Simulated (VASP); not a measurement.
# Zr3W4Se (P4/mmm) in VASP: further runs, part 3 of 3

VASP 6.6.1.

## Step 4: Single point, PBE

This run uses another cell than the first one, of 18.33 Å³/atom.

Contents of INCAR:

```
SYSTEM = Zr3W4Se
PREC = Accurate
ENCUT = 500
EDIFF = 1E-6
ISMEAR = 0
SIGMA = 0.2
LREAL = .False.
LASPH = .True.
NELM = 120
ALGO = Normal
ISIF = 2
LWAVE = .False.
LCHARG = .False.
GGA = PE
NBANDS = 59
GGA_COMPAT = .False.
```

Contents of KPOINTS:

```
Automatic mesh
0
Gamma
  5 5 2
  0 0 0
```

Contents of POSCAR:

```
Zr3W4Se
1.0
    3.4382156054      0.0000000000      0.0000000000
    0.0000000000      3.4382156054      0.0000000000
    0.0000000000      0.0000000000     12.4053271774
Zr W Se
3 4 1
Direct
    0.0000000000      0.0000000000      0.5000000000
    0.0000000000      0.0000000000      0.2384230646
    0.0000000000      0.0000000000      0.7615769354
    0.5000000000      0.5000000000      0.6338512993
    0.5000000000      0.5000000000      0.3661487007
    0.5000000000      0.5000000000      0.8904229692
    0.5000000000      0.5000000000      0.1095770308
    0.0000000000      0.0000000000      0.0000000000
```

Potentials or basis: VASP PAW PBE potentials, release 64 (Zr_sv, W_sv, Se).

Started as:

```sh
$ cat potpaw_PBE.64/Zr_sv/POTCAR potpaw_PBE.64/W_sv/POTCAR potpaw_PBE.64/Se/POTCAR > POTCAR
$ mpirun -np 1 vasp_std > vasp.out
```

OUTCAR:

```text
SYSTEM = Zr3W4Se
   PREC = Accurate
   ENCUT = 500
   EDIFF = 1E-6
   ISMEAR = 0
   LREAL = .False.
   LASPH = .True.
   NELM = 120
   ISIF = 2
   GGA = PE

 ion  position               nearest neighbor table
   1  0.000  0.000  0.500-   4 2.94   5 2.94   4 2.94   5 2.94   4 2.94   5 2.94   4 2.94   5 2.94
                             2 3.24   3 3.24
   2  0.000  0.000  0.238-   5 2.90   5 2.90   5 2.90   5 2.90   7 2.91   7 2.91   7 2.91   7 2.91
                             8 2.96   1 3.24
   3  0.000  0.000  0.762-   4 2.90   4 2.90   4 2.90   4 2.90   6 2.91   6 2.91   6 2.91   6 2.91
                             8 2.96   1 3.24
   4  0.500  0.500  0.634-   3 2.90   3 2.90   3 2.90   3 2.90   1 2.94   1 2.94   1 2.94   1 2.94
                             6 3.18   5 3.32
   5  0.500  0.500  0.366-   2 2.90   2 2.90   2 2.90   2 2.90   1 2.94   1 2.94   1 2.94   1 2.94
                             7 3.18   4 3.32
   6  0.500  0.500  0.890-   7 2.72   8 2.79   8 2.79   8 2.79   8 2.79   3 2.91   3 2.91   3 2.91
                             3 2.91   4 3.18
   7  0.500  0.500  0.110-   6 2.72   8 2.79   8 2.79   8 2.79   8 2.79   2 2.91   2 2.91   2 2.91
                             2 2.91   5 3.18
   8  0.000  0.000  0.000-   6 2.79   7 2.79   6 2.79   7 2.79   6 2.79   7 2.79   6 2.79   7 2.79
                             2 2.96   3 2.96

  LATTYP: Found a simple tetragonal cell.
 ALAT       =     3.4382156054
 C/A-ratio  =     3.6080713373

  Lattice vectors:

 A1 = (   3.4382156054,   0.0000000000,   0.0000000000)
 A2 = (   0.0000000000,   3.4382156054,   0.0000000000)
 A3 = (   0.0000000000,   0.0000000000,  12.4053271774)

Analysis of symmetry for initial positions (statically):
=====================================================================
 Subroutine PRICEL returns:
 Original cell was already a primitive cell.

 Routine SETGRP: Setting up the symmetry group for a
 simple tetragonal supercell.

 Subroutine GETGRP returns: Found 16 space group operations
[... 141 lines left out ...]
   GGA     = PE    functional components
   LHFCALC =     F    Hartree Fock is set to
   AEXX    =    0.0000 exact exchange contribution
   IVDW    =     0    specifies the selected vdW correction
   LEPSILON=     F    determine dielectric tensor
   LRPA    =     F    only Hartree local field effects (RPA)
 non-spin polarized calculation
 Gauss-broadening in eV      SIGMA  =   0.20
  energy-cutoff  :      500.00
  volume of cell :      146.65
 maximum number of plane-waves:      3752
 NGX is ok and might be reduce to    28

 number of electron      98.0000015 magnetization

 Free energy of the ion-electron system (eV)
  ---------------------------------------------------
  ext. energy  EPLUGINS =         0.00000000
  ---------------------------------------------------
  free energy    TOTEN  =       -78.21684355 eV

  energy without entropy =      -78.05162647  energy(sigma->0) =      -78.13423501

 E-fermi :   9.9449     XC(G=0): -12.3707

 val. band max:        9.9413628420   @ k =   0.2000   0.0000   0.0000
 cond. band min:       9.9939124163   @ k =   0.4000   0.4000   0.5000
 fundamental gap:      0.0525495742
 Fermi energy:         9.9448674493

 k-point     1 :       0.0000    0.0000    0.0000
  band No.  band energies     occupation
      1     -64.2146      2.00000
      2     -64.1817      2.00000
      3     -63.4309      2.00000
      4     -63.4287      2.00000
      5     -38.0295      2.00000
      6     -38.0284      2.00000
[... 733 lines left out ...]
     58      12.9357      0.00000
     59      13.0776      0.00000

------------------------ aborting loop because EDIFF is reached ----------------------------------------

  FORCE on cell =-STRESS in cart. coord.  units (eV):
  Direction    XX          YY          ZZ          XY          YZ          ZX
  --------------------------------------------------------------------------------------
  -------------------------------------------------------------------------------------
  Total        0.1642796      0.1642796     -0.1119385      0.0000000     -0.0000000      0.0000000
  in kB        1.7948149      1.7948149     -1.2229700      0.0000000     -0.0000000      0.0000000
  external PRESSURE =       0.7888866 kB  Pullay stress =       0.0000000 kB

 VOLUME and BASIS-vectors are now :
 -----------------------------------------------------------------------------
  energy-cutoff  :      500.00
  volume of cell :      146.65
      direct lattice vectors                 reciprocal lattice vectors
     3.438215605  0.000000000  0.000000000     0.290848543  0.000000000  0.000000000
     0.000000000  3.438215605  0.000000000     0.000000000  0.290848543  0.000000000
     0.000000000  0.000000000 12.405327177     0.000000000  0.000000000  0.080610530

 POSITION                                       TOTAL-FORCE (eV/Angst)
 -----------------------------------------------------------------------------------
      0.00000      0.00000      6.20266         0.000000      0.000000      0.000000
      0.00000      0.00000      2.95772         0.000000      0.000000     -0.029370
      0.00000      0.00000      9.44761         0.000000      0.000000      0.029370
      1.71911      1.71911      7.86313        -0.000000     -0.000000     -0.009629
      1.71911      1.71911      4.54219         0.000000      0.000000      0.009629
      1.71911      1.71911     11.04599         0.000000     -0.000000     -0.011050
      1.71911      1.71911      1.35934        -0.000000      0.000000      0.011050
      0.00000      0.00000      0.00000         0.000000      0.000000      0.000000
 -----------------------------------------------------------------------------------
    total drift:                                0.000000      0.000000      0.000000

  FREE ENERGIE OF THE ION-ELECTRON SYSTEM (eV)
  ---------------------------------------------------
  free  energy   TOTEN  =       -78.2168435522 eV

  energy  without entropy=      -78.0516264738  energy(sigma->0) =      -78.13423501
```

Wall time 3.2 min (1 thread of Intel Xeon (Emerald Rapids), shared host); peak memory 0.29 GiB.

What came out:

| Property | Result |
| --- | --- |
| Free energy | -78.2168 eV |
| Pressure | 0.1 GPa |
| Largest force | 0.029 eV/Å |
| Band gap on the k mesh | zero (bands 49 and 50 overlap by 0.69 eV) |

Forces on the atoms (eV/Å):
```
Zr   0.000  0.000  0.000
Zr   0.000  0.000 -0.029
Zr   0.000  0.000  0.029
W    0.000  0.000 -0.010
W    0.000  0.000  0.010
W    0.000  0.000 -0.011
W    0.000  0.000  0.011
Se   0.000  0.000  0.000
```

Levels at points of the mesh, in eV from the Fermi level:
```tsv
k point	band 46	band 47	band 48	band 49	band 50	band 51	band 52	band 53
(0.00, 0.00, 0.00)	0.19	0.31	0.31	0.32	0.40	0.40	0.48	0.62
(0.00, 0.00, 0.50)	0.20	0.29	0.29	0.40	0.40	0.60	0.60	0.63
```

Caveat: the k points lie up to 0.37 Å⁻¹ apart, too coarse for converged energies and pressures of a metal; spin-orbit coupling is left out, which moves the levels of the heavy elements.

## Step 5: Summary

```tsv
task	cell	k mesh	cutoff (eV)	gap on the mesh (eV)	pressure (GPa)	largest force (eV/Å)
single point	a = 3.247, b = 3.247, c = 14.088 Å, 8 atoms, atomic positions A	6 × 6 × 2	520	none	0.3	0.11
relaxation of cell and atoms	relaxed from a = 3.240, b = 3.240, c = 13.500 Å, 8 atoms, atomic positions B	5 × 5 × 2	600	none	-0.1	0.08
single point	a = 3.438, b = 3.438, c = 12.405 Å, 8 atoms, atomic positions C	5 × 5 × 2	500	none	0.1	0.03
```

Alike in all rows: level PBE; potentials or basis VASP PAW PBE potentials, release 64 (Zr_sv, W_sv, Se); no spin polarisation; smearing gaussian 0.2 eV.

Caveats: some runs use coarse meshes; spin-orbit coupling is left out, which moves the levels of the heavy elements; the relaxation stopped at a loose force limit of 0.08 eV/Å, so its end isn't a converged minimum (at least some runs).

Total energies depend on the potentials used, so only differences within one code and one set of settings carry meaning.

The gap in the log of VASP goes by the Fermi energy; the results here count the filled bands.